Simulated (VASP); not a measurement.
Set up this calculation in VASP 6.6.1, as the native input.

```yaml
Task: single point
Functional: PBE
Potentials_or_basis: VASP PAW PBE potentials, release 64 (Li_sv, La, Te)
Cutoff: 750 eV
k_mesh: 6 × 6 × 6
Occupations: gaussian, width 0.1 eV
Spin: no spin polarisation
Dipole_correction: no
Further_INCAR_settings: ALGO = Normal; EDIFF = 1e-06; NBANDS = 21
```

The structure of Li3LaTe lies in POSCAR:

```
Li3LaTe
1.0
   -2.1869219019      2.1869219019      6.3900403842
    2.1869219019     -2.1869219019      6.3900403842
    2.1869219019      2.1869219019     -6.3900403842
Li La Te
3 1 1
Direct
    0.4079063809      0.4079063809      0.0000000000
    0.2664767491      0.7664767491      0.5000000000
    0.7664767491      0.2664767491      0.5000000000
    1.0318201869      1.0318201869      0.0000000000
    0.6213219040      0.6213219040      0.0000000000
```

The cell was generated, and may not be a known phase.

These files were run (other wordings do the same):

INCAR

```
ALGO = Normal
EDIFF = 1E-6
ENCUT = 750
GGA = PE
GGA_COMPAT = False
ISIF = 2
ISMEAR = 0
LASPH = True
LCHARG = False
LMAXMIX = 6
LREAL = False
LWAVE = False
NBANDS = 21
NELM = 200
PREC = Accurate
SIGMA = 0.1
```

KPOINTS

```
k-points
0
Gamma
  6 6 6
```

Potentials or basis: VASP PAW PBE potentials, release 64 (Li_sv, La, Te).

The run is started by

```console
$ cat potpaw_PBE.64/Li_sv/POTCAR potpaw_PBE.64/La/POTCAR potpaw_PBE.64/Te/POTCAR > POTCAR
$ mpirun -np 1 vasp_std > vasp.out
```

It gave:

```
Pressure               : -0.1 GPa
Largest force          : 0.028 eV/Å
Band gap on the k mesh : zero (bands 13 and 14 overlap by 0.13 eV)
```

Caveat: spin-orbit coupling is left out, which moves the levels of the heavy elements.

It took 8.6 min on 1 thread of Intel Xeon 8259CL, with other jobs on the host, peak memory 0.64 GiB.
